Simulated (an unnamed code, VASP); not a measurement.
# SiO2: VASP beside the unnamed code

POSCAR

```
SiO2
1.0
   -2.3885848797      2.4146137571      3.7697606263
    2.3704856368     -2.3478870885      3.7159729780
    2.4211115729      2.3804137817     -3.7274496093
Si O
2 4
Direct
   -0.0307515946     -0.0022305666     -0.0007496808
    0.7266070421      0.2897720004      0.5390523173
    0.9500067252      0.6383290985      0.8484468233
    0.3664321211      0.2330867362      0.3625046623
    0.7375185214      0.1218099156      0.1393711296
    0.8822663358      0.0196771364      0.6449320950
```

The input INCAR.step1:

```
SYSTEM = SiO2
PREC = Accurate
ENCUT = 520
ISMEAR = 0
SIGMA = 0.02
LREAL = .FALSE.
LASPH = .TRUE.
NELM = 100
NBANDS = 25
GGA = PE
ALGO = Normal
EDIFF = 1E-4
LWAVE = .TRUE.
LCHARG = .FALSE.
```

The input INCAR.step2:

```
SYSTEM = SiO2
PREC = Accurate
ENCUT = 520
EDIFF = 1E-6
ISMEAR = 0
SIGMA = 0.02
LREAL = .FALSE.
LASPH = .TRUE.
NELM = 100
ALGO = Normal
ISIF = 2
LWAVE = .FALSE.
LCHARG = .FALSE.
METAGGA = R2SCAN
LMIXTAU = .TRUE.
NBANDS = 25
ISTART = 1
```

KPOINTS

```
regular mesh
0
G
  6 6 8
  0 0 0
```

Input for the unnamed code:

```yaml
crystal:
  lattice:
    - [-2.3885848797, 2.4146137571, 3.7697606263]
    - [2.3704856368, -2.3478870885, 3.715972978]
    - [2.4211115729, 2.3804137817, -3.7274496093]
  atoms:
    - { symbol: Si, position: [-0.0307515946, -0.0022305666, -0.0007496808] }
    - { symbol: Si, position: [0.7266070421, 0.2897720004, 0.5390523173] }
    - { symbol: O, position: [0.9500067252, 0.6383290985, 0.8484468233] }
    - { symbol: O, position: [0.3664321211, 0.2330867362, 0.3625046623] }
    - { symbol: O, position: [0.7375185214, 0.1218099156, 0.1393711296] }
    - { symbol: O, position: [0.8822663358, 0.0196771364, 0.644932095] }
basis:
  ecutwfc: 500
kpoints:
  mp_grid: { grid: [6, 6, 8] }
hamiltonian:
  xc: r2scan
scf:
  occupations: { method: gaussian, width: 0.02 }
output:
  forces: true
  stress: true
  eigenvalues: true
```

Change from the starting cell: all atoms moved at random (sigma 0.1 Å), cell strained at random (1 %).

Alike in both runs: task single point; functional r2SCAN; k mesh 6 × 6 × 8; occupations gaussian, width 0.02 eV; no spin polarisation.

```csv
,VASP,unnamed code
version,VASP 6.6.1,unnamed code
potentials or method,"VASP PAW PBE potentials, release 64 (Si, O), cutoff 520 eV","scalar-relativistic, plane waves, PAW"
valence electrons in the cell,32,32
```

The unnamed code gave:

```
gap on the k mesh at the Fermi level (eV)                     : 6.26
least direct gap on the mesh (eV)                             : 6.26
pressure (GPa)                                                : 6.9
traceless stress, the component that is largest in VASP (GPa) : 12.70
rms of the force components (eV/Å)                            : 2.916
```

**Question.** Estimate VASP's values.

**Answer.** gap on the k mesh at the Fermi level (eV): 6.26; least direct gap on the mesh (eV): 6.26; pressure (GPa): 6.9; traceless stress, the component that is largest in VASP (GPa): 12.60; rms of the force components (eV/Å): 2.910.

VASP's potentials were made for PBE, not for r2SCAN. Atom by atom the forces differ by 0.032 eV/Å (rms over components).

How long it took:

|  | VASP | unnamed code |
| --- | --- | --- |
| wall time | not given | 27 s |
| run on | 1 core | 1 thread |
| processor | Intel Xeon 8259CL | Intel Xeon 6975P-C (Granite Rapids) |
| launch command | `mpirun -np 1 vasp_std > vasp.out` | `dft run input.yaml --threads 1 --pin off --max-ram 2560MiB --backend cpu --events-out ev --progress --plain --runs-dir out` |

Each run was timed once on a shared host, so it is rough. A time includes anything else that the run computed. The unnamed code was a development build.
